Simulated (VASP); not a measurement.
# MgO (Fm-3m) in VASP: elastic constants with r2SCAN

Aim: the elastic constants of MgO with r2SCAN.

Program: VASP 6.6.1. These are calculated values, not measurements. Logs are shortened: lines on timing, memory, paths and dates and some standing lists are left out, and cuts for length are marked.

### Step 1. The cell of the first run

Symmetry: Fm-3m, No. 225, cubic system. Conventional cell: a = 4.150 Å, b = 4.150 Å, c = 4.150 Å, α = 90.00°, β = 90.00°, γ = 90.00°. Within 2.7 Å of Mg (site symmetry m-3m) lie 6 O at 2.08 Å. O (site symmetry m-3m) has 6 Mg at 2.08 Å within 2.7 Å.

### Step 2. Elastic constants, r2SCAN

INCAR

```
PREC = Accurate
ENCUT = 600
EDIFF = 1E-8
ISMEAR = 0
SIGMA = 0.01
LREAL = F
LASPH = T
NELM = 80
ALGO = Normal
ISIF = 3
LWAVE = F
LCHARG = F
METAGGA = R2SCAN
LMIXTAU = T
IBRION = 6
NFREE = 2
POTIM = 0.015
NSW = 1
```

KPOINTS

```
Automatic mesh
0
Gamma
  10 10 10
```

POSCAR

```
MgO
1.0
    0.0000000000      2.0751600144      2.0751600144
    2.0751600144      0.0000000000      2.0751600144
    2.0751600144      2.0751600144      0.0000000000
Mg O
1 1
Direct
    0.0000000000      0.0000000000      0.0000000000
    0.5000000000      0.5000000000      0.5000000000
```

Potentials or basis: VASP PAW PBE potentials, release 64 (Mg, O).

Command:

```
$ cat potpaw_PBE.64/Mg/POTCAR potpaw_PBE.64/O/POTCAR > POTCAR
$ mpirun -np 1 vasp_std > vasp.out
```

OUTCAR:

```text
PREC = Accurate
   ENCUT = 600
   EDIFF = 1E-8
   ISMEAR = 0
   LREAL = F
   LASPH = T
   NELM = 80
   ISIF = 3
   METAGGA = R2SCAN
   IBRION = 6
   NFREE = 2
   POTIM = 0.015
   NSW = 1

 ion  position               nearest neighbor table
   1  0.000  0.000  0.000-   2 2.08   2 2.08   2 2.08   2 2.08   2 2.08   2 2.08
   2  0.500  0.500  0.500-   1 2.08   1 2.08   1 2.08   1 2.08   1 2.08   1 2.08

  LATTYP: Found a face centered cubic cell.
 ALAT       =     4.1503200288

  Lattice vectors:

 A1 = (   0.0000000000,   2.0751600144,   2.0751600144)
 A2 = (   2.0751600144,   0.0000000000,   2.0751600144)
 A3 = (   2.0751600144,   2.0751600144,   0.0000000000)

Analysis of symmetry for initial positions (statically):
=====================================================================
 Subroutine PRICEL returns:
 Original cell was already a primitive cell.

 Routine SETGRP: Setting up the symmetry group for a
 face centered cubic supercell.

 Subroutine GETGRP returns: Found 48 space group operations
 (whereof 48 operations were pure point group operations)
 out of a pool of 48 trial point group operations.

The static configuration has the point symmetry O_h .

Analysis of symmetry for dynamics (positions and initial velocities):
=====================================================================
 Subroutine PRICEL returns:
 Original cell was already a primitive cell.

 Routine SETGRP: Setting up the symmetry group for a
 face centered cubic supercell.

 Subroutine GETGRP returns: Found 48 space group operations
 (whereof 48 operations were pure point group operations)
 out of a pool of 48 trial point group operations.

The dynamic configuration has the point symmetry O_h .

 Subroutine INISYM returns: Found 48 space group operations
 (whereof 48 operations are pure point group operations),
 and found     1 'primitive' translations

----------------------------------------------------------------------------------------

                                     Primitive cell

  volume of cell :      17.8725

  direct lattice vectors                    reciprocal lattice vectors
     0.000000000  2.075160014  2.075160014    -0.240945275  0.240945275  0.240945275
     2.075160014  0.000000000  2.075160014     0.240945275 -0.240945275  0.240945275
     2.075160014  2.075160014  0.000000000     0.240945275  0.240945275 -0.240945275

  length of vectors
     2.934719436  2.934719436  2.934719436     0.417329458  0.417329458  0.417329458

  position of ions in fractional coordinates (direct lattice)
     0.000000000  0.000000000  0.000000000
     0.500000000  0.500000000  0.500000000

  ion indices of the primitive-cell ions
   primitive index   ion index
                 1           1
                 2           2

----------------------------------------------------------------------------------------

 KPOINTS: Automatic mesh

Automatic generation of k-mesh.
 Grid dimensions read from file:
 generate k-points for:   10   10   10

 Generating k-lattice:

  Cartesian coordinates                     Fractional coordinates (reciprocal lattice)
    -0.024094527  0.024094527  0.024094527     0.100000000  0.000000000  0.000000000
     0.024094527 -0.024094527  0.024094527     0.000000000  0.100000000  0.000000000
     0.024094527  0.024094527 -0.024094527     0.000000000  0.000000000  0.100000000

  Length of vectors
     0.041732946  0.041732946  0.041732946

  Shift w.r.t. Gamma in fractional coordinates (k-lattice)
     0.000000000  0.000000000  0.000000000

 Subroutine IBZKPT returns following result:
 ===========================================

 Found     47 irreducible k-points:

 Following reciprocal coordinates:
            Coordinates               Weight
  0.000000  0.000000  0.000000      1.000000
  0.100000  0.000000  0.000000      8.000000
  0.200000  0.000000  0.000000      8.000000
  0.300000  0.000000  0.000000      8.000000
  0.400000  0.000000  0.000000      8.000000
[... 52 lines left out ...]
   EFERMI =   0.00;   METHOD = LEGACY
   ISMEAR =     0;   SIGMA  =   0.01  broadening in eV -4-tet -1-fermi 0-gaus
   EFERMI_NEDOS =   21; number of points for ismear=-14 and -15
   IALGO  =     38    algorithm
   IMIX   =      4    mixing-type and parameters
     AMIX     =   0.40;   BMIX     =  1.00
     AMIX_MAG =   1.60;   BMIX_MAG =  1.00
  volume/ion in A,a.u.               =       8.94        60.30
  Fermi-wavevector in a.u.,A,eV,Ry     =   1.252304  2.366512 21.337558  1.568266
  Thomas-Fermi vector in A             =   2.386211
   LORBIT       =      0    0 simple, 1 ext, 2 COOP (PROOUT), +10 PAW based schemes
   METAGGA = R2SCAN    functional components
   LHFCALC =     F    Hartree Fock is set to
   AEXX    =    0.0000 exact exchange contribution
   IVDW    =     0    specifies the selected vdW correction
   LEPSILON=     F    determine dielectric tensor
   LRPA    =     F    only Hartree local field effects (RPA)
 finite differences with symmetry
 non-spin polarized calculation
 Gauss-broadening in eV      SIGMA  =   0.01
  energy-cutoff  :      600.00
  volume of cell :       17.87
 maximum number of plane-waves:       610
   NGX = 11   NGY = 11   NGZ = 11

--------------------------------------- Ionic step        1  -------------------------------------------

 number of electron       7.9999999 magnetization

 Free energy of the ion-electron system (eV)
  ---------------------------------------------------
  ext. energy  EPLUGINS =         0.00000000
  ---------------------------------------------------
  free energy    TOTEN  =       -16.15426609 eV

  energy without entropy =      -16.15426609  energy(sigma->0) =      -16.15426609

------------------------ aborting loop because EDIFF is reached ----------------------------------------

  FORCE on cell =-STRESS in cart. coord.  units (eV):
  Direction    XX          YY          ZZ          XY          YZ          ZX
  --------------------------------------------------------------------------------------
  -------------------------------------------------------------------------------------
  Total        0.6258056      0.6258056      0.6258056      0.0000000      0.0000000     -0.0000000
  in kB       56.1003089     56.1003089     56.1003089      0.0000000      0.0000000     -0.0000000
  external PRESSURE =      56.1003089 kB  Pullay stress =       0.0000000 kB
[... 89 lines left out ...]
  FREE ENERGIE OF THE ION-ELECTRON SYSTEM (eV)
  ---------------------------------------------------
  free  energy   TOTEN  =       -16.1399219033 eV

  energy  without entropy=      -16.1399219033  energy(sigma->0) =      -16.13992190

[... ionic steps 4 to 14 ...]

--------------------------------------- Ionic step       15  -------------------------------------------

 number of electron       7.9999999 magnetization

------------------------ aborting loop because EDIFF is reached ----------------------------------------
[... 67 lines left out ...]
--------------------------------------- Ionic step       17  -------------------------------------------

 number of electron       8.0000000 magnetization

 Free energy of the ion-electron system (eV)
  ---------------------------------------------------
  ext. energy  EPLUGINS =         0.00000000
  ---------------------------------------------------
  free energy    TOTEN  =       -16.15351473 eV

  energy without entropy =      -16.15351473  energy(sigma->0) =      -16.15351473

 E-fermi :   3.1667     XC(G=0): -11.8231

 val. band max:        3.1065939422   @ k =   0.0000   0.0000   0.0000
 cond. band min:       9.1744625102   @ k =   0.0000   0.0000   0.0000
 fundamental gap:      6.0678685680
 Fermi energy:         3.1666612822

 k-point     1 :       0.0000    0.0000    0.0000
  band No.  band energies     occupation
      1     -15.3250      2.00000
      2       3.1063      2.00000
      3       3.1066      2.00000
      4       3.1066      2.00000
      5       9.1745      0.00000
      6      20.2053      0.00000
      7      20.2058      0.00000
      8      20.2058      0.00000
[... 243 lines left out ...]
 k-point    24 :       0.4000    0.3000    0.0000
  band No.  band energies     occupation
      1     -14.0184      2.00000
      2      -0.6205      2.00000
      3       1.7227      2.00000
      4       1.9475      2.00000
      5      14.0541      0.00000
      6      14.5044      0.00000
      7      18.3789      0.00000
      8      23.1906      0.00000

 [... further k-points ...]

------------------------ aborting loop because EDIFF is reached ----------------------------------------

  FORCE on cell =-STRESS in cart. coord.  units (eV):
  Direction    XX          YY          ZZ          XY          YZ          ZX
  --------------------------------------------------------------------------------------
  -------------------------------------------------------------------------------------
  Total        0.6358974      0.6248815      0.6248815      0.0000000      0.0000000      0.0000000
  in kB       57.0049876     56.0174681     56.0174681      0.0000000      0.0000000      0.0000000
  external PRESSURE =      56.3466412 kB  Pullay stress =       0.0000000 kB
[... 17 lines left out ...]
  FREE ENERGIE OF THE ION-ELECTRON SYSTEM (eV)
  ---------------------------------------------------
  free  energy   TOTEN  =       -16.1535147336 eV

  energy  without entropy=      -16.1535147336  energy(sigma->0) =      -16.15351473

 INTERNAL STRAIN TENSORS FROM STRAINED CELLS
 ============================================

 INTERNAL STRAIN TENSOR FOR ION    1 for displacements in x,y,z  (eV/Angst):
          X           Y           Z          XY          YZ          ZX
  --------------------------------------------------------------------------------
  x     0.00000     0.00000     0.00000     0.00000    -0.00000    -0.00000
  y     0.00000    -0.00000    -0.00000     0.00000    -0.00000    -0.00000
  z     0.00000     0.00000    -0.00000    -0.00000     0.00000    -0.00000

 INTERNAL STRAIN TENSORS FROM DISPLACED ATOMS
 ============================================

 INTERNAL STRAIN TENSOR FOR ION    1 for displacements in x,y,z  (eV/Angst):
          X           Y           Z          XY          YZ          ZX
  --------------------------------------------------------------------------------
  x     0.00000     0.00000     0.00000     0.00000     0.00000     0.00000
  y     0.00000     0.00000     0.00000     0.00000     0.00000     0.00000
  z     0.00000     0.00000     0.00000     0.00000     0.00000     0.00000

 INTERNAL STRAIN TENSOR FOR ION    2 for displacements in x,y,z  (eV/Angst):
          X           Y           Z          XY          YZ          ZX
  --------------------------------------------------------------------------------
  x     0.00000     0.00000     0.00000     0.00000     0.00000     0.00000
  y     0.00000     0.00000     0.00000     0.00000     0.00000     0.00000
  z     0.00000     0.00000     0.00000     0.00000     0.00000     0.00000

 Eigenvectors and eigenvalues of the dynamical matrix
 ----------------------------------------------------

   1 f  =   13.143977 THz    82.586045 2PiTHz  438.435891 cm-1    54.359098 meV
             X         Y         Z           dx          dy          dz
      0.000000  0.000000  0.000000     0.539610   -0.265432   -0.172930
      2.075160  2.075160  2.075160    -0.672682    0.330890    0.215576
[... 21 lines left out ...]
   6 f/i=    0.073093 THz     0.459258 2PiTHz    2.438125 cm-1     0.302289 meV
             X         Y         Z           dx          dy          dz
      0.000000  0.000000  0.000000    -0.540116    0.556574    0.083441
      2.075160  2.075160  2.075160    -0.433269    0.446470    0.066934

--------------------------------------------------------------------------------------------------------

 ELASTIC MODULI CONTR FROM IONIC RELAXATION (kBar)
 Direction    XX          YY          ZZ          XY          YZ          ZX
 --------------------------------------------------------------------------------
 XX           0.0000      0.0000      0.0000      0.0000      0.0000      0.0000
 YY           0.0000      0.0000      0.0000      0.0000      0.0000      0.0000
 ZZ           0.0000      0.0000      0.0000      0.0000      0.0000      0.0000
 XY           0.0000      0.0000      0.0000      0.0000      0.0000      0.0000
 YZ           0.0000      0.0000      0.0000      0.0000      0.0000      0.0000
 ZX           0.0000      0.0000      0.0000      0.0000      0.0000      0.0000
 --------------------------------------------------------------------------------

 TOTAL ELASTIC MODULI (kBar)
 Direction    XX          YY          ZZ          XY          YZ          ZX
 --------------------------------------------------------------------------------
 XX        3669.7702    986.6497    986.6497     -0.0000      0.0000      0.0000
 YY         986.6497   3669.7702    986.6497      0.0000     -0.0000      0.0000
 ZZ         986.6497    986.6497   3669.7702      0.0000     -0.0000     -0.0000
 XY          -0.0000      0.0000      0.0000   1644.0109     -0.0000      0.0000
 YZ           0.0000     -0.0000     -0.0000     -0.0000   1644.0109     -0.0000
 ZX           0.0000      0.0000     -0.0000      0.0000     -0.0000   1644.0109
 --------------------------------------------------------------------------------
```

Run time: 14 min. Hardware: 1 thread of Intel Xeon Platinum 8488C (Sapphire Rapids), shared host; peak memory 0.23 GiB.

Results:

```yaml
Elastic_constants_C11_C12_C44: 373, 104, 164 GPa
Voigt_bulk_modulus: 194 GPa
Highest_phonon_frequency_at_Γ_LO-TO_splitting_left_out: 438 cm⁻¹
```

Phonon frequencies in cm⁻¹ (negative: imaginary):
| q point | frequencies |
| --- | --- |
| (0.000, 0.000, 0.000) | -2 -2 -2 438 438 438 |

Elastic tensor in Voigt notation (GPa, in the Cartesian axes of the cell as first typed):
```
373 104 104   0   0   0
104 373 104   0   0   0
104 104 373   0   0   0
  0   0   0 164   0   0
  0   0   0   0 164   0
  0   0   0   0   0 164
```

Clamped-ion elastic tensor (GPa):
```
373 104 104   0   0   0
104 373 104   0   0   0
104 104 373   0   0   0
  0   0   0 164   0   0
  0   0   0   0 164   0
  0   0   0   0   0 164
```

Note on the elastic constants: the cell is under a pressure of 5.6 GPa, the mean of the first three numbers on OUTCAR's first "in kB" line. VASP's IBRION = 6 tables leave the pressure out of the nine constants of the upper-left block (C11, C12, …, C33). This is a convention, and it matters only for a stressed cell: the moduli and the test of stability need the slopes of stress against strain, which include it. So 5.6 GPa was added to those nine, and the others, such as C44, are unchanged. That makes C11 373 GPa in place of 367, and the Voigt bulk modulus 194 GPa in place of 188. The table in the OUTCAR excerpt is as VASP printed it.

Caveat: the cell is under stress, which shifts elastic constants; the PAW data sets were made with another functional, which shifts forces and pressure a little.
